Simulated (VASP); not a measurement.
# CdS (zincblende type) (F-43m) in VASP: notebook

The runs below take CdS (zincblende type) through single point, with LDA.

Program: VASP 6.6.1. These are calculated values, not measurements. Logs are shortened: lines on timing, memory, paths and dates and some standing lists are left out, and cuts for length are marked.

## 1. The cell of the first run

It takes space group F-43m (No. 216, cubic). Conventional cell: a = 5.160 Å, b = 5.160 Å, c = 5.160 Å, α = 90.00°, β = 90.00°, γ = 90.00°. Cd (site symmetry -43m) has 4 S at 2.23 Å within 3.0 Å. S (site symmetry -43m) has 4 Cd at 2.23 Å within 3.0 Å.

## 2. Single point, LDA (17.17 Å³/atom)

The input, INCAR:

```
PREC = Accurate
ENCUT = 500
EDIFF = 1E-6
ISMEAR = -1
SIGMA = 0.08
LREAL = F
LASPH = T
NELM = 120
ALGO = Normal
ISIF = 2
LWAVE = F
LCHARG = T
LELF = T
LVHAR = T
NBANDS = 16
GGA_COMPAT = F
```

The input, KPOINTS:

```
regular mesh
0
Gamma
  11 11 11
```

The input, POSCAR:

```
CdS
1.0
    0.0000000000      2.5798705257      2.5798705257
    2.5798705257      0.0000000000      2.5798705257
    2.5798705257      2.5798705257      0.0000000000
Cd S
1 1
Direct
    0.0000000000      0.0000000000      0.0000000000
    0.2500000000      0.2500000000      0.2500000000
```

Potentials or basis: VASP PAW LDA potentials, release 64 (Cd, S).

Launch:

```sh
$ cat potpaw_LDA.64/Cd/POTCAR potpaw_LDA.64/S/POTCAR > POTCAR
$ mpirun -np 1 vasp_std > vasp.out
```

OUTCAR:

```text
PREC = Accurate
   ENCUT = 500
   EDIFF = 1E-6
   ISMEAR = -1
   LREAL = F
   LASPH = T
   NELM = 120
   ISIF = 2

 ion  position               nearest neighbor table
   1  0.000  0.000  0.000-   2 2.23   2 2.23   2 2.23   2 2.23
   2  0.250  0.250  0.250-   1 2.23   1 2.23   1 2.23   1 2.23

  LATTYP: Found a face centered cubic cell.
 ALAT       =     5.1597410514

  Lattice vectors:

 A1 = (   0.0000000000,   2.5798705257,   2.5798705257)
 A2 = (   2.5798705257,   0.0000000000,   2.5798705257)
 A3 = (   2.5798705257,   2.5798705257,   0.0000000000)

Analysis of symmetry for initial positions (statically):
=====================================================================
 Subroutine PRICEL returns:
 Original cell was already a primitive cell.

 Routine SETGRP: Setting up the symmetry group for a
 face centered cubic supercell.

 Subroutine GETGRP returns: Found 24 space group operations
 (whereof 24 operations were pure point group operations)
 out of a pool of 48 trial point group operations.

The static configuration has the point symmetry T_d .

Analysis of symmetry for dynamics (positions and initial velocities):
=====================================================================
 Subroutine PRICEL returns:
 Original cell was already a primitive cell.

 Routine SETGRP: Setting up the symmetry group for a
 face centered cubic supercell.

 Subroutine GETGRP returns: Found 24 space group operations
 (whereof 24 operations were pure point group operations)
 out of a pool of 48 trial point group operations.

The dynamic configuration has the point symmetry T_d .

 Subroutine INISYM returns: Found 24 space group operations
 (whereof 24 operations are pure point group operations),
 and found     1 'primitive' translations

----------------------------------------------------------------------------------------

                                     Primitive cell

  volume of cell :      34.3419

  direct lattice vectors                    reciprocal lattice vectors
     0.000000000  2.579870526  2.579870526    -0.193808176  0.193808176  0.193808176
     2.579870526  0.000000000  2.579870526     0.193808176 -0.193808176  0.193808176
     2.579870526  2.579870526  0.000000000     0.193808176  0.193808176 -0.193808176

  length of vectors
     3.648487887  3.648487887  3.648487887     0.335685607  0.335685607  0.335685607

  position of ions in fractional coordinates (direct lattice)
     0.000000000  0.000000000  0.000000000
     0.250000000  0.250000000  0.250000000

  ion indices of the primitive-cell ions
   primitive index   ion index
                 1           1
                 2           2

----------------------------------------------------------------------------------------

 KPOINTS: regular mesh

Automatic generation of k-mesh.
 Grid dimensions read from file:
 generate k-points for:   11   11   11

 Generating k-lattice:

  Cartesian coordinates                     Fractional coordinates (reciprocal lattice)
    -0.017618925  0.017618925  0.017618925     0.090909091  0.000000000  0.000000000
     0.017618925 -0.017618925  0.017618925     0.000000000  0.090909091  0.000000000
     0.017618925  0.017618925 -0.017618925     0.000000000  0.000000000  0.090909091

  Length of vectors
     0.030516873  0.030516873  0.030516873

  Shift w.r.t. Gamma in fractional coordinates (k-lattice)
     0.000000000  0.000000000  0.000000000

 Subroutine IBZKPT returns following result:
 ===========================================

 Found     56 irreducible k-points:

 Following reciprocal coordinates:
            Coordinates               Weight
  0.000000  0.000000  0.000000      1.000000
  0.090909  0.000000  0.000000      8.000000
  0.181818  0.000000  0.000000      8.000000
  0.272727  0.000000  0.000000      8.000000
  0.363636  0.000000  0.000000      8.000000
  0.454545  0.000000  0.000000      8.000000
[... 16 lines left out ...]
 -0.272727  0.181818  0.000000     24.000000
 -0.181818  0.181818  0.000000     12.000000
 [... further k-points ...]
   k-points           NKPTS =     56   k-points in BZ     NKDIM =     56   number of bands    NBANDS=     16
   number of dos      NEDOS =    301   number of ions     NIONS =      2
   total plane-waves  NPLWV =  21952
   dimension x,y,z NGX =    28 NGY =   28 NGZ =   28
   dimension x,y,z NGXF=    56 NGYF=   56 NGZF=   56
   ions per type =               1   1
   NGX,Y,Z   is equivalent  to a cutoff of  12.76, 12.76, 12.76 a.u.
   NGXF,Y,Z  is equivalent  to a cutoff of  25.52, 25.52, 25.52 a.u.
 SYSTEM =  unknown system
   PREC   = accura    normal or accurate (medium, high low for compatibility)
   ISTART =      0    job   : 0-new  1-cont  2-samecut
   ICHARG =      2    charge: 1-file 2-atom 10-const
   ISPIN  =      1    spin polarized calculation?
   LNONCOLLINEAR =      F non collinear calculations
   LSORBIT =      F    spin-orbit coupling
   LASPH  =      T    aspherical Exc in radial PAW
   ENCUT  =  500.0 eV  36.75 Ry    6.06 a.u.   6.65  6.65  6.65*2*pi/ulx,y,z
   NELM   =    120;   NELMIN=  2; NELMDL= -5     # of ELM steps
   EDIFF  = 0.1E-05   stopping-criterion for ELM
   LREAL  =      F    real-space projection
   EDIFFG = 0.1E-04   stopping-criterion for IOM
   NSW    =      0    number of steps for IOM
   IBRION =     -1    ionic relax: 0-MD 1-quasi-New 2-CG
   NFREE  =      0    steps in history (QN), initial steepest desc. (CG)
   ISIF   =      2    stress and relaxation
   ISYM   =      2    0-nonsym 1-usesym 2-fastsym
   POTIM  = 0.5000    time-step for ionic-motion
   TEBEG  =    0.0;   TEEND  =   0.0 temperature during run
   PSTRESS=    0.0 pullay stress
   NELECT =      18.0000    total number of electrons
   NUPDOWN=      -1.0000    fix difference up-down
   EMIN   =  10.00;   EMAX   =-10.00  energy-range for DOS
   EFERMI =   0.00;   METHOD = LEGACY
   ISMEAR =    -1;   SIGMA  =   0.08  broadening in eV -4-tet -1-fermi 0-gaus
   EFERMI_NEDOS =   21; number of points for ismear=-14 and -15
   IALGO  =     38    algorithm
   IMIX   =      4    mixing-type and parameters
     AMIX     =   0.40;   BMIX     =  1.00
     AMIX_MAG =   1.60;   BMIX_MAG =  1.00
  volume/ion in A,a.u.               =      17.17       115.88
  Fermi-wavevector in a.u.,A,eV,Ry     =   1.319951  2.494345 23.705025  1.742270
  Thomas-Fermi vector in A             =   2.449812
   LORBIT       =      0    0 simple, 1 ext, 2 COOP (PROOUT), +10 PAW based schemes
   GGA     = CA    functional components
   LHFCALC =     F    Hartree Fock is set to
   AEXX    =    0.0000 exact exchange contribution
   IVDW    =     0    specifies the selected vdW correction
   LEPSILON=     F    determine dielectric tensor
   LRPA    =     F    only Hartree local field effects (RPA)
 non-spin polarized calculation
  energy-cutoff  :      500.00
  volume of cell :       34.34
 maximum number of plane-waves:       895
   NGX = 13   NGY = 13   NGZ = 13

 number of electron      18.0000004 magnetization

 Free energy of the ion-electron system (eV)
  ---------------------------------------------------
  ext. energy  EPLUGINS =         0.00000000
  ---------------------------------------------------
  free energy    TOTEN  =        -5.85447515 eV

  energy without entropy =       -5.85447470  energy(sigma->0) =       -5.85447492

 E-fermi :   6.1374     XC(G=0): -11.3670

 val. band max:        5.2800399897   @ k =   0.0000   0.0000   0.0000
 cond. band min:       6.8347097365   @ k =   0.0000   0.0000   0.0000
 fundamental gap:      1.5546697468
 Fermi energy:         6.1374136946

 k-point     1 :       0.0000    0.0000    0.0000
  band No.  band energies     occupation
      1     -10.1896      2.00000
      2      -4.8652      2.00000
      3      -4.8652      2.00000
      4      -4.8652      2.00000
      5      -3.7103      2.00000
      6      -3.7103      2.00000
[... 8 lines left out ...]
     15      17.1118      0.00000
     16      18.0932      0.00000

 k-point     2 :       0.0909    0.0000    0.0000
  band No.  band energies     occupation
      1     -10.1200      2.00000
      2      -4.8420      2.00000
      3      -4.8372      2.00000
      4      -4.8372      2.00000
      5      -3.7139      2.00000
      6      -3.7139      2.00000
[... 8 lines left out ...]
     15      16.5423      0.00000
     16      18.0808      0.00000

 k-point     3 :       0.1818    0.0000    0.0000
  band No.  band energies     occupation
      1      -9.9314      2.00000
      2      -4.7664      2.00000
      3      -4.7664      2.00000
      4      -4.7416      2.00000
      5      -3.7159      2.00000
      6      -3.7159      2.00000
[... 8 lines left out ...]
     15      15.9593      0.00000
     16      17.5090      0.00000

 k-point     4 :       0.2727    0.0000    0.0000
  band No.  band energies     occupation
      1      -9.6825      2.00000
      2      -4.6860      2.00000
      3      -4.6860      2.00000
      4      -4.4830      2.00000
      5      -3.6973      2.00000
      6      -3.6973      2.00000
[... 8 lines left out ...]
     15      16.0979      0.00000
     16      17.0587      0.00000

 k-point     5 :       0.3636    0.0000    0.0000
  band No.  band energies     occupation
      1      -9.4560      2.00000
      2      -4.6290      2.00000
      3      -4.6290      2.00000
      4      -3.9722      2.00000
      5      -3.6531      2.00000
      6      -3.6531      2.00000
[... 8 lines left out ...]
     15      16.9969      0.00000
     16      17.0246      0.00000

 k-point     6 :       0.4545    0.0000    0.0000
  band No.  band energies     occupation
      1      -9.3249      2.00000
      2      -4.6041      2.00000
      3      -4.6041      2.00000
      4      -3.6126      2.00000
      5      -3.6126      2.00000
      6      -3.1942      2.00000
[... 8 lines left out ...]
     15      18.1010      0.00000
     16      18.1010      0.00000
[... 267 lines left out ...]
 k-point    21 :      -0.4545    0.1818    0.0000
  band No.  band energies     occupation
      1      -9.2089      2.00000
      2      -4.5752      2.00000
      3      -4.4401      2.00000
      4      -3.8453      2.00000
      5      -3.6128      2.00000
      6      -2.6883      2.00000
[... 8 lines left out ...]
     15      17.9850      0.00000
     16      19.2421      0.00000

 k-point    22 :      -0.3636    0.1818    0.0000
  band No.  band energies     occupation
      1      -9.2507      2.00000
      2      -4.5709      2.00000
      3      -4.4727      2.00000
      4      -3.8239      2.00000
      5      -3.6910      2.00000
      6      -3.0969      2.00000
[... 8 lines left out ...]
     15      17.7652      0.00000
     16      19.2142      0.00000

 k-point    23 :      -0.2727    0.1818    0.0000
  band No.  band energies     occupation
      1      -9.3945      2.00000
      2      -4.5822      2.00000
      3      -4.5428      2.00000
      4      -4.1134      2.00000
      5      -3.7597      2.00000
      6      -3.4772      2.00000
[... 8 lines left out ...]
     15      18.5042      0.00000
     16      19.4743      0.00000

 k-point    24 :      -0.1818    0.1818    0.0000
  band No.  band energies     occupation
      1      -9.6004      2.00000
      2      -4.6399      2.00000
      3      -4.6308      2.00000
      4      -4.4566      2.00000
      5      -3.7807      2.00000
      6      -3.5964      2.00000
[... 8 lines left out ...]
     15      17.6544      0.00000
     16      19.4416      0.00000

 [... further k-points ...]
[... 5 lines left out ...]
  --------------------------------------------------------------------------------------
  -------------------------------------------------------------------------------------
  Total       10.6061457     10.6061457     10.6061457     -0.0000000      0.0000000      0.0000000
  in kB      494.8168096    494.8168096    494.8168096     -0.0000000      0.0000000      0.0000000
  external PRESSURE =     494.8168096 kB  Pullay stress =       0.0000000 kB

 VOLUME and BASIS-vectors are now :
 -----------------------------------------------------------------------------
  energy-cutoff  :      500.00
  volume of cell :       34.34
      direct lattice vectors                 reciprocal lattice vectors
     0.000000000  2.579870526  2.579870526    -0.193808176  0.193808176  0.193808176
     2.579870526  0.000000000  2.579870526     0.193808176 -0.193808176  0.193808176
     2.579870526  2.579870526  0.000000000     0.193808176  0.193808176 -0.193808176

 POSITION                                       TOTAL-FORCE (eV/Angst)
 -----------------------------------------------------------------------------------
      0.00000      0.00000      0.00000         0.000000     -0.000000      0.000000
      1.28994      1.28994      1.28994        -0.000000      0.000000     -0.000000
 -----------------------------------------------------------------------------------
    total drift:                                0.000000      0.000000      0.000000

  FREE ENERGIE OF THE ION-ELECTRON SYSTEM (eV)
  ---------------------------------------------------
  free  energy   TOTEN  =        -5.8544751474 eV

  energy  without entropy=       -5.8544746971  energy(sigma->0) =       -5.85447492
```

It took 27 s on 1 thread of Intel Xeon 8481C, shared host; peak memory 0.16 GiB.

Results:

```
Free energy            : -5.8545 eV
Pressure               : 49.5 GPa
Band gap on the k mesh : 1.55 eV
```

Caveat: the cell stands under pressure.

(Continued in part 2 of 2.)
